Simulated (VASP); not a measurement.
# Cr (Im-3m) in VASP: a series of runs

Cr is run at these levels: PBE; tasks: single point.

Program: VASP 6.6.1. These are calculated values, not measurements. Logs are shortened: lines on timing, memory, paths and dates and some standing lists are left out, and cuts for length are marked.

**1. The cell of the first run**

Symmetry: Im-3m, No. 229, cubic system. Conventional cell: a = 2.778 Å, b = 2.778 Å, c = 2.778 Å, α = 90.00°, β = 90.00°, γ = 90.00°. Cr (site symmetry m-3m) has 14 Cr at 2.41 to 2.78 Å within 3.2 Å.

**2. Single point, PBE, collinear spin, antiferromagnetic start (10.72 Å³/atom)**

INCAR reads:

```
SYSTEM = Cr
ALGO     = Normal         ! electronic algorithm
EDIFF    = 1E-6           ! SCF threshold, eV
ENCUT    = 500            ! plane-wave cutoff, eV
GGA      = PE             ! functional
GGA_COMPAT= .FALSE.      
ISIF     = 2              ! what is computed and relaxed
ISMEAR   = 0              ! smearing method
ISPIN    = 2              ! spin polarisation
LASPH    = .TRUE.         ! aspherical terms in the spheres
LCHARG   = .FALSE.        ! write CHGCAR
LMAXMIX  = 4              ! l up to which the mixer works
LORBIT   = 11             ! projections on sites
LREAL    = .FALSE.        ! projectors in reciprocal space
LWAVE    = .FALSE.        ! write WAVECAR
MAGMOM   = 1.13 -1.13     ! initial moments
NBANDS   = 23             ! bands
NELM     = 200            ! most SCF steps
PREC     = Accurate       ! precision mode
SIGMA    = 0.03           ! smearing width, eV
```

KPOINTS reads:

```
k-points
0
G
  20 20 20
  0 0 0
```

POSCAR reads:

```
Cr
1.0
    2.7780649394      0.0000000000      0.0000000000
    0.0000000000      2.7780649394      0.0000000000
    0.0000000000      0.0000000000      2.7780649394
Cr
2
Direct
    0.0000000000      0.0000000000      0.0000000000
    0.5000000000      0.5000000000      0.5000000000
```

Potentials or basis: VASP PAW PBE potentials, release 64 (Cr_pv).

Started as:

```console
> cat potpaw_PBE.64/Cr_pv/POTCAR > POTCAR
> mpirun -np 1 vasp_std > vasp.out
```

OUTCAR:

```text
SYSTEM = Cr
   EDIFF = 1E-6
   ENCUT = 500
   GGA = PE
   ISIF = 2
   ISMEAR = 0
   ISPIN = 2
   LASPH = .TRUE.
   LORBIT = 11
   LREAL = .FALSE.
   NELM = 200
   PREC = Accurate

 ion  position               nearest neighbor table
   1  0.000  0.000  0.000-   2 2.41   2 2.41   2 2.41   2 2.41   2 2.41   2 2.41   2 2.41   2 2.41

   2  0.500  0.500  0.500-   1 2.41   1 2.41   1 2.41   1 2.41   1 2.41   1 2.41   1 2.41   1 2.41

  LATTYP: Found a simple cubic cell.
 ALAT       =     2.7780649394

  Lattice vectors:

 A1 = (   2.7780649394,   0.0000000000,   0.0000000000)
 A2 = (   0.0000000000,   2.7780649394,   0.0000000000)
 A3 = (   0.0000000000,   0.0000000000,   2.7780649394)

Analysis of symmetry for initial positions (statically):
=====================================================================
 Subroutine PRICEL returns following result:

  LATTYP: Found a body centered cubic cell.
 ALAT       =     2.7780649394

  Lattice vectors:

 A1 = (   1.3890324697,   1.3890324697,  -1.3890324697)
 A2 = (  -1.3890324697,   1.3890324697,   1.3890324697)
 A3 = (   1.3890324697,  -1.3890324697,   1.3890324697)

   2 primitive cells build up your supercell.

 Routine SETGRP: Setting up the symmetry group for a
 simple cubic supercell.

 Subroutine GETGRP returns: Found 48 space group operations
 (whereof 48 operations were pure point group operations)
 out of a pool of 48 trial point group operations.

The static configuration has the point symmetry O_h .

Analysis of symmetry for dynamics (positions and initial velocities):
=====================================================================
 Subroutine PRICEL returns following result:

  LATTYP: Found a body centered cubic cell.
 ALAT       =     2.7780649394

  Lattice vectors:

 A1 = (   1.3890324697,   1.3890324697,  -1.3890324697)
 A2 = (  -1.3890324697,   1.3890324697,   1.3890324697)
 A3 = (   1.3890324697,  -1.3890324697,   1.3890324697)

   2 primitive cells build up your supercell.

 Routine SETGRP: Setting up the symmetry group for a
 simple cubic supercell.

 Subroutine GETGRP returns: Found 48 space group operations
 (whereof 48 operations were pure point group operations)
 out of a pool of 48 trial point group operations.

The dynamic configuration has the point symmetry O_h .

Analysis of structural, dynamic, and magnetic symmetry:
=====================================================================
 Subroutine PRICEL returns following result:

  LATTYP: Found a body centered cubic cell.
 ALAT       =     2.7780649394

  Lattice vectors:

 A1 = (   1.3890324697,   1.3890324697,  -1.3890324697)
 A2 = (  -1.3890324697,   1.3890324697,   1.3890324697)
 A3 = (   1.3890324697,  -1.3890324697,   1.3890324697)

   2 primitive cells build up your supercell.

 Routine SETGRP: Setting up the symmetry group for a
 simple cubic supercell.

 Subroutine GETGRP returns: Found 48 space group operations
 (whereof 48 operations were pure point group operations)
 out of a pool of 48 trial point group operations.

The overall configuration has the point symmetry O_h .

 Subroutine INISYM returns: Found 48 space group operations
 (whereof 48 operations are pure point group operations),
 and found     2 'primitive' translations

----------------------------------------------------------------------------------------

                                     Primitive cell

  volume of cell :      10.7201

  direct lattice vectors                    reciprocal lattice vectors
     1.389032470  1.389032470 -1.389032470     0.359962788  0.359962788  0.000000000
    -1.389032470  1.389032470  1.389032470    -0.000000000  0.359962788  0.359962788
     1.389032470 -1.389032470  1.389032470     0.359962788  0.000000000  0.359962788

  length of vectors
     2.405874811  2.405874811  2.405874811     0.509064256  0.509064256  0.509064256

  position of ions in fractional coordinates (direct lattice)
     0.000000000  0.000000000  0.000000000

  ion indices of the primitive-cell ions
   primitive index   ion index
                 1           1

----------------------------------------------------------------------------------------

 KPOINTS: k-points

Automatic generation of k-mesh.
 Grid dimensions read from file:
 generate k-points for:   20   20   20

 Generating k-lattice:

  Cartesian coordinates                     Fractional coordinates (reciprocal lattice)
     0.017998139  0.000000000  0.000000000     0.050000000  0.000000000  0.000000000
     0.000000000  0.017998139  0.000000000     0.000000000  0.050000000  0.000000000
     0.000000000  0.000000000  0.017998139     0.000000000  0.000000000  0.050000000

  Length of vectors
     0.017998139  0.017998139  0.017998139

  Shift w.r.t. Gamma in fractional coordinates (k-lattice)
     0.000000000  0.000000000  0.000000000

 Subroutine IBZKPT returns following result:
 ===========================================

 Found    286 irreducible k-points:

 Following reciprocal coordinates:
            Coordinates               Weight
  0.000000  0.000000  0.000000      1.000000
  0.050000  0.000000  0.000000      6.000000
  0.100000  0.000000  0.000000      6.000000
  0.150000  0.000000  0.000000      6.000000
  0.200000  0.000000  0.000000      6.000000
  0.250000  0.000000  0.000000      6.000000
[... 16 lines left out ...]
  0.150000  0.100000  0.000000     24.000000
  0.200000  0.100000  0.000000     24.000000
 [... further k-points ...]
   k-points           NKPTS =    286   k-points in BZ     NKDIM =    286   number of bands    NBANDS=     23
   number of dos      NEDOS =    301   number of ions     NIONS =      2
   total plane-waves  NPLWV =   8000
   dimension x,y,z NGX =    20 NGY =   20 NGZ =   20
   dimension x,y,z NGXF=    40 NGYF=   40 NGZF=   40
   ions per type =               2
   NGX,Y,Z   is equivalent  to a cutoff of  11.97, 11.97, 11.97 a.u.
   NGXF,Y,Z  is equivalent  to a cutoff of  23.94, 23.94, 23.94 a.u.
 SYSTEM =  Cr
   PREC   = accura    normal or accurate (medium, high low for compatibility)
   ISTART =      0    job   : 0-new  1-cont  2-samecut
   ICHARG =      2    charge: 1-file 2-atom 10-const
   ISPIN  =      2    spin polarized calculation?
   LNONCOLLINEAR =      F non collinear calculations
   LSORBIT =      F    spin-orbit coupling
   LASPH  =      T    aspherical Exc in radial PAW
   ENCUT  =  500.0 eV  36.75 Ry    6.06 a.u.   5.07  5.07  5.07*2*pi/ulx,y,z
   NELM   =    200;   NELMIN=  2; NELMDL= -5     # of ELM steps
   EDIFF  = 0.1E-05   stopping-criterion for ELM
   LREAL  =      F    real-space projection
   EDIFFG = 0.1E-04   stopping-criterion for IOM
   NSW    =      0    number of steps for IOM
   IBRION =     -1    ionic relax: 0-MD 1-quasi-New 2-CG
   NFREE  =      0    steps in history (QN), initial steepest desc. (CG)
   ISIF   =      2    stress and relaxation
   ISYM   =      2    0-nonsym 1-usesym 2-fastsym
   POTIM  = 0.5000    time-step for ionic-motion
   TEBEG  =    0.0;   TEEND  =   0.0 temperature during run
   PSTRESS=    0.0 pullay stress
   NELECT =      24.0000    total number of electrons
   NUPDOWN=      -1.0000    fix difference up-down
   EMIN   =  10.00;   EMAX   =-10.00  energy-range for DOS
   EFERMI =   0.00;   METHOD = LEGACY
   ISMEAR =     0;   SIGMA  =   0.03  broadening in eV -4-tet -1-fermi 0-gaus
   EFERMI_NEDOS =   21; number of points for ismear=-14 and -15
   IALGO  =     38    algorithm
   IMIX   =      4    mixing-type and parameters
     AMIX     =   0.40;   BMIX     =  1.00
     AMIX_MAG =   1.60;   BMIX_MAG =  1.00
  volume/ion in A,a.u.               =      10.72        72.34
  Fermi-wavevector in a.u.,A,eV,Ry     =   1.699820  3.212193 39.312496  2.889387
  Thomas-Fermi vector in A             =   2.780067
   LORBIT       =     11    0 simple, 1 ext, 2 COOP (PROOUT), +10 PAW based schemes
   GGA     = PE    functional components
   LHFCALC =     F    Hartree Fock is set to
   AEXX    =    0.0000 exact exchange contribution
   IVDW    =     0    specifies the selected vdW correction
   LEPSILON=     F    determine dielectric tensor
   LRPA    =     F    only Hartree local field effects (RPA)
 spin polarized calculation
 Gauss-broadening in eV      SIGMA  =   0.03
  energy-cutoff  :      500.00
  volume of cell :       21.44
 maximum number of plane-waves:       554
   NGX = 11   NGY = 11   NGZ = 11

 number of electron      24.0000028 magnetization      -0.0000000

 number of electron      24.0000028 magnetization       0.0000000

 Free energy of the ion-electron system (eV)
  ---------------------------------------------------
  ext. energy  EPLUGINS =         0.00000000
  ---------------------------------------------------
  free energy    TOTEN  =       -18.92664554 eV

  energy without entropy =      -18.92595662  energy(sigma->0) =      -18.92630108

 E-fermi :  12.0821     XC(G=0): -14.1127

 val. band max:       12.0803150954   @ k =   0.2500   0.1000   0.1000
 cond. band min:      12.0825095679   @ k =   0.2500   0.1500   0.0500
 fundamental gap:      0.0021944725
 Fermi energy:        12.0820837757

 spin component 1

 k-point     1 :       0.0000    0.0000    0.0000
  band No.  band energies     occupation
      1     -31.3390      1.00000
      2     -31.3390      1.00000
      3     -31.3390      1.00000
      4     -30.5305      1.00000
      5     -30.5305      1.00000
      6     -30.5305      1.00000
[... 15 lines left out ...]
     22      23.3947      0.00000
     23      30.4918      0.00000

 k-point     2 :       0.0500    0.0000    0.0000
  band No.  band energies     occupation
      1     -31.3397      1.00000
      2     -31.3340      1.00000
      3     -31.3340      1.00000
      4     -30.5413      1.00000
      5     -30.5350      1.00000
      6     -30.5350      1.00000
[... 15 lines left out ...]
     22      23.5344      0.00000
     23      30.4929      0.00000
[... 544 lines left out ...]
     22      24.9760      0.00000
     23      30.8318      0.00000

 k-point    24 :       0.2000    0.1000    0.0000
  band No.  band energies     occupation
      1     -31.4007      1.00000
      2     -31.2463      1.00000
      3     -31.1983      1.00000
      4     -30.7720      1.00000
      5     -30.6121      1.00000
      6     -30.5566      1.00000
[... 15 lines left out ...]
     22      25.7071      0.00000
     23      30.8716      0.00000

 [... further k-points ...]

 spin component 2

 k-point     1 :       0.0000    0.0000    0.0000
  band No.  band energies     occupation
      1     -31.3390      1.00000
      2     -31.3390      1.00000
      3     -31.3390      1.00000
      4     -30.5305      1.00000
      5     -30.5305      1.00000
      6     -30.5305      1.00000
[... 15 lines left out ...]
     22      23.3947      0.00000
     23      30.4918      0.00000

 k-point     2 :       0.0500    0.0000    0.0000
  band No.  band energies     occupation
      1     -31.3397      1.00000
      2     -31.3340      1.00000
      3     -31.3340      1.00000
      4     -30.5413      1.00000
      5     -30.5350      1.00000
      6     -30.5350      1.00000
[... 15 lines left out ...]
     22      23.5344      0.00000
     23      30.4929      0.00000
[... 544 lines left out ...]
     22      24.9760      0.00000
     23      30.8318      0.00000

 k-point    24 :       0.2000    0.1000    0.0000
  band No.  band energies     occupation
      1     -31.4007      1.00000
      2     -31.2463      1.00000
      3     -31.1983      1.00000
      4     -30.7720      1.00000
      5     -30.6121      1.00000
      6     -30.5566      1.00000
[... 15 lines left out ...]
     22      25.7071      0.00000
     23      30.8716      0.00000

 [... further k-points ...]

------------------------ aborting loop because EDIFF is reached ----------------------------------------

  FORCE on cell =-STRESS in cart. coord.  units (eV):
  Direction    XX          YY          ZZ          XY          YZ          ZX
  --------------------------------------------------------------------------------------
  -------------------------------------------------------------------------------------
  Total        3.0544357      3.0544357      3.0544357     -0.0000000     -0.0000000     -0.0000000
  in kB      228.2518942    228.2518942    228.2518942     -0.0000000     -0.0000000     -0.0000000
  external PRESSURE =     228.2518942 kB  Pullay stress =       0.0000000 kB

 VOLUME and BASIS-vectors are now :
 -----------------------------------------------------------------------------
  energy-cutoff  :      500.00
  volume of cell :       21.44
      direct lattice vectors                 reciprocal lattice vectors
     2.778064939  0.000000000  0.000000000     0.359962788  0.000000000  0.000000000
     0.000000000  2.778064939  0.000000000     0.000000000  0.359962788  0.000000000
     0.000000000  0.000000000  2.778064939     0.000000000  0.000000000  0.359962788

 POSITION                                       TOTAL-FORCE (eV/Angst)
 -----------------------------------------------------------------------------------
      0.00000      0.00000      0.00000         0.000000      0.000000     -0.000000
      1.38903      1.38903      1.38903        -0.000000     -0.000000      0.000000
 -----------------------------------------------------------------------------------
    total drift:                               -0.000000      0.000000     -0.000000

  FREE ENERGIE OF THE ION-ELECTRON SYSTEM (eV)
  ---------------------------------------------------
  free  energy   TOTEN  =       -18.9266455412 eV

  energy  without entropy=      -18.9259566154  energy(sigma->0) =      -18.92630108

 total charge

# of ion       s       p       d       tot
------------------------------------------
    1        0.470   6.456   4.309  11.234
    2        0.470   6.456   4.309  11.234
--------------------------------------------------
tot          0.939  12.912   8.618  22.469

 magnetization (x)

# of ion       s       p       d       tot
------------------------------------------
    1        0.002   0.001   0.185   0.189
    2       -0.002  -0.001  -0.185  -0.189
--------------------------------------------------
tot          0.000   0.000   0.000   0.000
```

Wall time 9 min (1 thread of Oxide Virtual Turin-like, shared host); peak memory 0.24 GiB.

What came out:

```yaml
Free_energy: -18.9266 eV
Pressure: 22.8 GPa
Band_gap_on_the_k_mesh: zero (filled and empty bands overlap)
Net_moment: 0.00 μB per cell
Site_moments: Cr +0.19, -0.19 μB
Valence_electrons_inside_the_program's_atomic_spheres: Cr 11.23
```

Caveat: the cell stands under pressure.

[end of part 1 of 2]
